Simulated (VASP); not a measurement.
# TiB2 (P6/mmm) in VASP: single point with PBE

Aim: the single point of TiB2 with PBE.

Everything below comes from runs of VASP 6.6.1. Logs are shortened: lines on timing, memory, paths and dates and some standing lists are left out, and cuts for length are marked.

**1. The cell of the first run**

The structure is hexagonal, space group P6/mmm (No. 191). The conventional cell has a = 3.032 Å, b = 3.032 Å, c = 3.224 Å, α = 90.00°, β = 90.00°, γ = 120.00°. Within 3.1 Å of Ti (site symmetry 6/mmm) lie 12 B at 2.38 Å and 6 Ti at 3.03 Å. Within 2.4 Å of B (site symmetry -6m2) lie 3 B at 1.75 Å and 6 Ti at 2.38 Å.

**2. Single point, PBE**

INCAR

```
SYSTEM = TiB2
PREC = Accurate
ENCUT = 500
EDIFF = 1E-6
ISMEAR = 1
SIGMA = 0.1
LREAL = .False.
LASPH = .True.
NELM = 120
ALGO = Normal
ISIF = 2
LWAVE = .False.
LCHARG = .True.
GGA = PE
LELF = .True.
LVHAR = .True.
NBANDS = 16
GGA_COMPAT = .False.
```

KPOINTS

```
regular mesh
0
Gamma
  15 15 12
  0 0 0
```

POSCAR

```
TiB2
1.0
    3.0317523581      0.0000000289      0.0000000000
   -1.5158762041      2.6255745456      0.0000000000
    0.0000000000      0.0000000000      3.2241800803
Ti B
1 2
Direct
    0.0000000000      0.0000000000      0.0000000000
    0.3333333333      0.6666666667      0.5000000000
    0.6666666667      0.3333333333      0.5000000000
```

Potentials or basis: VASP PAW PBE potentials, release 64 (Ti_sv, B).

Run with:

```bash
> cat potpaw_PBE.64/Ti_sv/POTCAR potpaw_PBE.64/B/POTCAR > POTCAR
> mpirun -np 1 vasp_std > vasp.out
```

OUTCAR:

```text
SYSTEM = TiB2
   PREC = Accurate
   ENCUT = 500
   EDIFF = 1E-6
   ISMEAR = 1
   LREAL = .False.
   LASPH = .True.
   NELM = 120
   ISIF = 2
   GGA = PE

 ion  position               nearest neighbor table
   1  0.000  0.000  0.000-   2 2.38   3 2.38   2 2.38   3 2.38   2 2.38   2 2.38   3 2.38   3 2.38
                             3 2.38   3 2.38   2 2.38   2 2.38
   2  0.333  0.667  0.500-   3 1.75   3 1.75   3 1.75   1 2.38   1 2.38   1 2.38   1 2.38   1 2.38
                             1 2.38
   3  0.667  0.333  0.500-   2 1.75   2 1.75   2 1.75   1 2.38   1 2.38   1 2.38   1 2.38   1 2.38
                             1 2.38

  LATTYP: Found a hexagonal cell.
 ALAT       =     3.0317523581
 C/A-ratio  =     1.0634707916

  Lattice vectors:

 A1 = (   3.0317523581,   0.0000000289,   0.0000000000)
 A2 = (  -1.5158762041,   2.6255745456,   0.0000000000)
 A3 = (   0.0000000000,   0.0000000000,   3.2241800803)

Analysis of symmetry for initial positions (statically):
=====================================================================
 Subroutine PRICEL returns:
 Original cell was already a primitive cell.

 Routine SETGRP: Setting up the symmetry group for a
 hexagonal supercell.

 Subroutine GETGRP returns: Found 24 space group operations
 (whereof 24 operations were pure point group operations)
 out of a pool of 24 trial point group operations.

The static configuration has the point symmetry D_6h.

Analysis of symmetry for dynamics (positions and initial velocities):
=====================================================================
 Subroutine PRICEL returns:
 Original cell was already a primitive cell.

 Routine SETGRP: Setting up the symmetry group for a
 hexagonal supercell.

 Subroutine GETGRP returns: Found 24 space group operations
 (whereof 24 operations were pure point group operations)
 out of a pool of 24 trial point group operations.

The dynamic configuration has the point symmetry D_6h.

 Subroutine INISYM returns: Found 24 space group operations
 (whereof 24 operations are pure point group operations),
 and found     1 'primitive' translations

----------------------------------------------------------------------------------------

                                     Primitive cell

  volume of cell :      25.6648

  direct lattice vectors                    reciprocal lattice vectors
     3.031752358  0.000000029  0.000000000     0.329842242  0.190434511  0.000000000
    -1.515876204  2.625574546  0.000000000    -0.000000004  0.380869016  0.000000000
     0.000000000  0.000000000  3.224180080     0.000000000  0.000000000  0.310156373

  length of vectors
[... 89 lines left out ...]
   NFREE  =      0    steps in history (QN), initial steepest desc. (CG)
   ISIF   =      2    stress and relaxation
   ISYM   =      2    0-nonsym 1-usesym 2-fastsym
   POTIM  = 0.5000    time-step for ionic-motion
   TEBEG  =    0.0;   TEEND  =   0.0 temperature during run
   PSTRESS=    0.0 pullay stress
   NELECT =      18.0000    total number of electrons
   NUPDOWN=      -1.0000    fix difference up-down
   EMIN   =  10.00;   EMAX   =-10.00  energy-range for DOS
   EFERMI =   0.00;   METHOD = LEGACY
   ISMEAR =     1;   SIGMA  =   0.10  broadening in eV -4-tet -1-fermi 0-gaus
   EFERMI_NEDOS =   21; number of points for ismear=-14 and -15
   IALGO  =     38    algorithm
   IMIX   =      4    mixing-type and parameters
     AMIX     =   0.40;   BMIX     =  1.00
     AMIX_MAG =   1.60;   BMIX_MAG =  1.00
  volume/ion in A,a.u.               =       8.55        57.73
  Fermi-wavevector in a.u.,A,eV,Ry     =   1.454521  2.748645 28.784896  2.115630
  Thomas-Fermi vector in A             =   2.571662
   LORBIT       =      0    0 simple, 1 ext, 2 COOP (PROOUT), +10 PAW based schemes
   GGA     = PE    functional components
   LHFCALC =     F    Hartree Fock is set to
   AEXX    =    0.0000 exact exchange contribution
   IVDW    =     0    specifies the selected vdW correction
   LEPSILON=     F    determine dielectric tensor
   LRPA    =     F    only Hartree local field effects (RPA)
 non-spin polarized calculation
 Methfessel and Paxton  Order N= 1 SIGMA  =   0.10
  energy-cutoff  :      500.00
  volume of cell :       25.66
 maximum number of plane-waves:       678
 NGX is ok and might be reduce to    24

 number of electron      18.0000001 magnetization

 Free energy of the ion-electron system (eV)
  ---------------------------------------------------
  ext. energy  EPLUGINS =         0.00000000
  ---------------------------------------------------
  free energy    TOTEN  =       -24.42837755 eV

  energy without entropy =      -24.42845002  energy(sigma->0) =      -24.42840171

 E-fermi :  10.0273     XC(G=0): -12.7674

 val. band max:       10.0145620448   @ k =   0.0667   0.0000   0.2500
 cond. band min:      10.0347313637   @ k =   0.0667   0.0667   0.3333
 fundamental gap:      0.0201693189
 Fermi energy:        10.0272650222

 k-point     1 :       0.0000    0.0000    0.0000
  band No.  band energies     occupation
      1     -46.9605      2.00000
      2     -23.3118      2.00000
      3     -22.9985      2.00000
      4     -22.9985      2.00000
      5      -3.5081      2.00000
      6       7.3809      2.00000
[... 433 lines left out ...]
      3     -23.2381      2.00000
      4     -23.1795      2.00000
      5       1.0801      2.00000
      6       1.1975      2.00000
[... 8 lines left out ...]
     15      18.7824      0.00000
     16      19.9014      0.00000

 [... further k-points ...]

------------------------ aborting loop because EDIFF is reached ----------------------------------------

  FORCE on cell =-STRESS in cart. coord.  units (eV):
  Direction    XX          YY          ZZ          XY          YZ          ZX
  --------------------------------------------------------------------------------------
  -------------------------------------------------------------------------------------
  Total        0.0390607      0.0390607      0.0432207     -0.0000000     -0.0000000      0.0000000
  in kB        2.4384436      2.4384436      2.6981413     -0.0000000     -0.0000000      0.0000000
  external PRESSURE =       2.5250095 kB  Pullay stress =       0.0000000 kB

 VOLUME and BASIS-vectors are now :
 -----------------------------------------------------------------------------
  energy-cutoff  :      500.00
  volume of cell :       25.66
      direct lattice vectors                 reciprocal lattice vectors
     3.031752358  0.000000029  0.000000000     0.329842242  0.190434511  0.000000000
    -1.515876204  2.625574546  0.000000000    -0.000000004  0.380869016  0.000000000
     0.000000000  0.000000000  3.224180080     0.000000000  0.000000000  0.310156373

 POSITION                                       TOTAL-FORCE (eV/Angst)
 -----------------------------------------------------------------------------------
      0.00000      0.00000      0.00000         0.000000      0.000000      0.000000
     -0.00000      1.75038      1.61209         0.000000      0.000000      0.000000
      1.51588      0.87519      1.61209        -0.000000      0.000000      0.000000
 -----------------------------------------------------------------------------------
    total drift:                               -0.000000      0.000000      0.000000

  FREE ENERGIE OF THE ION-ELECTRON SYSTEM (eV)
  ---------------------------------------------------
  free  energy   TOTEN  =       -24.4283775510 eV

  energy  without entropy=      -24.4284500171  energy(sigma->0) =      -24.42840171
```

Run time: 52 s. Hardware: 1 thread of Intel Xeon (Emerald Rapids), shared host; peak memory 0.19 GiB.

What came out:

| Quantity | Value |
| --- | --- |
| Free energy | -24.4284 eV |
| Pressure | 0.3 GPa |
| Band gap on the k mesh | zero (bands 9 and 10 overlap by 0.59 eV) |

The gap in the log of VASP goes by the Fermi energy; the results here count the filled bands.